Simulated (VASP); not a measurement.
Input of a VASP 6.6.1 run:

File INCAR:

```
PREC     = Accurate       # precision mode
ENCUT    = 500            # plane-wave cutoff, eV
EDIFF    = 1E-6           # SCF threshold, eV
ISMEAR   = 0              # smearing method
SIGMA    = 0.1            # smearing width, eV
LREAL    = False          # projectors in reciprocal space
LASPH    = True           # aspherical terms in the spheres
NELM     = 120            # most SCF steps
ALGO     = Normal         # electronic algorithm
ISIF     = 2              # what is computed and relaxed
LWAVE    = False          # write WAVECAR
LCHARG   = True           # write CHGCAR
GGA      = PE             # functional
LELF     = True           # ELF
LVHAR    = True         
NBANDS   = 24             # bands
GGA_COMPAT= False
```

File KPOINTS:

```
regular mesh
0
Gamma
  4 4 4
```

POSCAR

```
Si2Br
1.0
    0.0000000000      3.8689792759      3.8689792759
    3.8689792759      0.0000000000      3.8689792759
    3.8689792759      3.8689792759      0.0000000000
Si Br
4 2
Direct
    0.1250000000      0.1250000000      0.6250000000
    0.1250000000      0.6250000000      0.1250000000
    0.1250000000      0.1250000000      0.1250000000
    0.6250000000      0.1250000000      0.1250000000
    0.7500000000      0.7500000000      0.7500000000
    0.5000000000      0.5000000000      0.5000000000
```

Potentials or basis: VASP PAW PBE potentials, release 64 (Si, Br).

Command:

```console
$ cat potpaw_PBE.64/Si/POTCAR potpaw_PBE.64/Br/POTCAR > POTCAR
$ mpirun -np 1 vasp_std > vasp.out
```

Q: Predict the band gap on the k mesh.

A: Zero (bands 15 and 16 overlap by 1.32 eV).

Q: What does it give for the pressure?

A: 0.0 GPa.

Run time: the PBE single point behind this (6 atoms in its input) needed 37 s of wall time on one MPI rank of Intel Xeon 8481C. The host was shared with other jobs.
